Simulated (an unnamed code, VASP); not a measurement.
# One calculation of B, two programs

```
CELL_PARAMETERS angstrom
2.97525 0.00000 0.00000
-1.48762 2.57664 0.00000
0.00000 0.00000 5.37779
ATOMIC_POSITIONS crystal
B 0.33333 0.66667 0.09356
B 0.66667 0.33333 0.59356
B 0.33333 0.66667 0.40641
B 0.66667 0.33333 0.90641
B 0.00000 0.00000 0.50003
B 0.00000 0.00000 0.00003
```

Alike in both runs: functional PBE; k mesh 6 × 6 × 4; occupations gaussian, width 0.1 eV; no spin polarisation.

The unnamed code relaxed the structure, and its values are those at the end. VASP's run is a single point on that final structure, the one shown.

|  | VASP | unnamed code |
| --- | --- | --- |
| version | VASP 6.6.1 | unnamed code |
| potentials or method | VASP PAW PBE potentials, release 64 (B), cutoff 500 eV | scalar-relativistic, plane waves, PAW |
| valence electrons in the cell | 18 | 18 |

```csv
,VASP,unnamed code,unnamed code less VASP
gap on the k mesh at the Fermi level (eV),none,none,-
pressure (GPa),0.0,0.0,-0.03
```

A gap of «none» marks a metal or a gap that the smearing closes.

The k mesh is coarse, so the values compare programs but aren't converged.

Run times:

|  | unnamed code | VASP |
| --- | --- | --- |
| wall time | 25 s | not given |
| run on | 1 thread | 1 core |
| processor | Arm Neoverse V2 | Intel Xeon 8259CL |
| launch command | `dft run input.yaml --threads 1 --pin off --max-ram 2560MiB --backend cpu --events-out ev --progress --plain --runs-dir out` | `mpirun -np 1 vasp_std > vasp.out` |

Each time is that of a single run on a shared host, so it is rough. The unnamed code's time covers its whole relaxation, of 16 steps. The unnamed code was a development build.
